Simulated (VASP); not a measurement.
The system is SnP5.

```
Sn P
1.0
     4.39560    0.00000    0.00000
    -2.19780    3.80670    0.00000
     0.00000    0.00000    7.79168
Sn P
1 5
Direct
  0.00000 0.00000 0.50000
  0.50000 0.00000 0.00000
  0.00000 0.50000 0.00000
  0.50000 0.50000 0.00000
  0.00000 0.00000 0.20131
  0.00000 0.00000 0.79869
```

The cell was generated, and may not be a known phase.

```yaml
Program: VASP 6.6.1
Task: relaxation of cell and atoms
Functional: PBE
Potentials_or_basis: VASP PAW PBE potentials, release 64 (Sn_d, P)
Cutoff: 500 eV
k_mesh: 6 × 6 × 2
Occupations: gaussian, width 0.1 eV
Spin: no spin polarisation
```

At the start: pressure 12.9 GPa; volume 21.73 Å³/atom.

**Question.** How do energy, volume and symmetry change on relaxing?

**Answer.** Over 25 steps the energy falls by 291.2 meV/atom and the volume is 27.30 Å³/atom (+25.6 %); space group P6/mmm (No. 191, to 0.1 Å) before and after.

The path:
```
step  energy change (eV)  largest force (eV/Å)  pressure (GPa)  volume (Å³)
   1              0.0000                0.8321           12.95       130.38
   2             -1.0517                0.3554           -1.40       166.40
   3             -1.0715                0.3761            0.00       160.77
   4             -1.0718                0.3761           -0.17       161.42
   5             -1.1078                0.5000           -0.16       161.43
   6             -1.1587                0.7627           -0.14       161.26
   7             -1.1769                0.7730           -0.15       161.15
   8             -1.2442                1.1723           -0.11       160.83
   9             -1.4215                1.1493            0.03       160.14
  10             -1.3287                1.2374            2.18       158.52
  11             -1.4468                0.9554            0.24       159.81
  12             -1.4705                0.9512            0.60       159.47
  13             -1.4643                0.2838            1.05       159.01
  14             -1.4774                0.7674            0.78       159.29
  15             -1.5127                0.3949            0.83       159.47
  16             -1.5278                0.0736            0.98       159.66
  17             -1.5625                0.0533            0.81       160.12
  18             -1.6505                0.0594            0.33       161.46
  19             -1.7270                0.4321           -0.43       164.03
  20             -1.7271                0.4429           -0.46       164.13
  21             -1.7354                0.3560           -0.23       163.54
  22             -1.7439                0.1330            0.33       162.17
  23             -1.7439                0.1195            0.37       162.09
  24             -1.7461                0.0705            0.25       162.71
  25             -1.7475                0.0245            0.04       163.79
```

Final structure:
```yaml
crystal:
  lattice:
    - [4.85029, 0.00000, 0.00000]
    - [-2.42514, 4.20047, 0.00000]
    - [0.00000, 0.00000, 8.03943]
  atoms:
    - { symbol: Sn, position: [0.00000, 0.00000, 0.50000] }
    - { symbol: P, position: [0.50000, 0.00000, 0.00000] }
    - { symbol: P, position: [0.00000, 0.50000, 0.00000] }
    - { symbol: P, position: [0.50000, 0.50000, 0.00000] }
    - { symbol: P, position: [0.00000, 0.00000, 0.14318] }
    - { symbol: P, position: [0.00000, 0.00000, 0.85682] }
```

Caveat: the k points lie up to 0.39 Å⁻¹ apart in the final cell, too coarse for converged energies and pressures of a metal; the volume moved by over 15 % at a fixed basis, so the end points are rough; an odd number of electrons without spin polarisation forces a metal; a magnetic or distorted state may lie lower.

Cost: the PBE cell relaxation behind this (6 atoms in its input) took 11 min on one MPI rank of Intel Xeon Platinum 8259CL (Skylake/Cascade Lake). The command was `mpirun -np 1 vasp_std > vasp.out`. The host was shared with other jobs, which can slow a run.
